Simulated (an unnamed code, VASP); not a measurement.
In3Sb: VASP beside the unnamed code

```xyz
4
Lattice="-2.3068 3.0862 3.9938 2.3068 -3.0862 3.9938 2.3068 3.0862 -3.9938" Properties=species:S:1:pos:R:3 pbc="T T T"
In    0.0000    3.0862    1.5073
In    2.3068    0.0000    2.4865
In    0.0000    0.0000    0.0000
Sb    0.0000    0.0000    3.9938
```

Alike in both runs: task relaxation of cell and atoms; functional PBE; k mesh 6 × 6 × 6; occupations gaussian, width 0.1 eV; no spin polarisation.

|  | VASP | unnamed code |
| --- | --- | --- |
| version | VASP 6.6.1 | unnamed code |
| potentials or method | VASP PAW PBE potentials, release 64 (In_d, Sb), cutoff 600 eV | scalar-relativistic, plane waves, PAW |
| valence electrons in the cell | 44 | 54 |

The unnamed code gave:

* gap on the k mesh at the Fermi level, each at its own relaxed structure (eV): none
* relaxed volume (Å³/atom): 28.08
* relaxed cell length with the largest relative difference (Å): 5.851

**Question.** What did VASP give for the same quantities?

**Answer.** gap on the k mesh at the Fermi level, each at its own relaxed structure (eV): none; relaxed volume (Å³/atom): 28.25; relaxed cell length with the largest relative difference (Å): 5.893.

A gap of «none» marks a metal or a gap that the smearing closes. VASP's potentials hold 44 valence electrons a cell and the unnamed code's 54, so a difference there can come from the potentials and not from the codes.

Spin-orbit coupling is off throughout.

How long it took:

- unnamed code: 147 s of wall time on 1 thread of an Arm Neoverse V1, started by `dft run input.yaml --threads 1 --pin off --max-ram 2560MiB --backend cpu --events-out ev --progress --plain --runs-dir out`.

Each time is that of a single run on a shared host, so it is rough. The unnamed code's time covers its whole relaxation, of 14 steps. The unnamed code was a development build.
